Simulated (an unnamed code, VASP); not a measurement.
# One calculation of GaP, two programs

```
Ga P
1.0
     0.00000    2.72525    2.72525
     2.72525    0.00000    2.72525
     2.72525    2.72525    0.00000
Ga P
1 1
Direct
  0.01522 0.02938 0.97871
  0.26783 0.26120 0.23418
```

Alike in both runs: task relaxation of the atoms; functional PBEsol; k mesh 5 × 5 × 5; no spin polarisation.

```csv
,VASP,unnamed code
version,VASP 6.6.1,unnamed code
potentials or method,"VASP PAW PBE potentials, release 64 (Ga_d, P), cutoff 520 eV","plane waves, PAW"
occupations,"gaussian, width 0.01 eV",fixed
valence electrons in the cell,18,18
```

|  | VASP | unnamed code | unnamed code less VASP |
| --- | --- | --- | --- |
| gap on the k mesh at the Fermi level, each at its own relaxed structure (eV) | 1.46 | 1.47 | +0.008 |

VASP's potentials were made for PBE, not for PBEsol.
